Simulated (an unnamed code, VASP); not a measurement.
## SnO2: VASP beside the unnamed code

```xyz
6
Lattice="3.1310 0.0000 0.0000 -1.5655 2.7115 0.0000 0.0000 0.0000 10.0783" Properties=species:S:1:pos:R:3 pbc="T T T"
Sn   -0.6105    0.0000    5.0391
Sn    0.6105    0.0000    0.0000
O     0.9474    0.9038    4.0500
O     2.1837    0.9038    0.9892
O    -0.6181    1.8077    6.0283
O     0.6182    1.8077    9.0891
```

Change from the starting cell: mode 1 frozen in at -0.634 Å, equal normal strain along x, y and z -0.0250.

Alike in both runs: task single point; functional PBE; dispersion D3(BJ); k mesh 12 × 12 × 4; occupations gaussian, width 0.05 eV; no spin polarisation.

|  | VASP | unnamed code |
| --- | --- | --- |
| version | VASP 6.6.1 | unnamed code |
| potentials or method | VASP PAW PBE potentials, release 64 (Sn_d, O) | scalar-relativistic, plane waves, PAW |
| plane-wave cutoff (eV) | 520 | 520 |
| valence electrons in the cell | 52 | 52 |

|  | VASP | unnamed code | unnamed code less VASP |
| --- | --- | --- | --- |
| gap on the k mesh at the Fermi level (eV) | 2.69 | 2.71 | +0.021 |
| least direct gap on the mesh (eV) | 3.11 | 3.12 | +0.012 |
| pressure (GPa) | 12.8 | 12.1 | -0.77 |
| traceless stress, the component that is largest in VASP (GPa) | -6.58 | -6.14 | +0.443 |
| rms of the force components (eV/Å) | 0.508 | 0.475 | -0.0334 |

Atom by atom the forces differ by 0.034 eV/Å (rms over components).

Run times:

- unnamed code: 39 s of wall time on 2 threads of an Arm Neoverse N1, started by `dft run input.yaml --threads 2 --pin off --max-ram 4096MiB --backend cpu --events-out ev --progress --plain --runs-dir out`.

Each run was timed once on a shared host, so it is rough. A time includes anything else that the run computed. The unnamed code was a development build. These times show the scale of the cost.
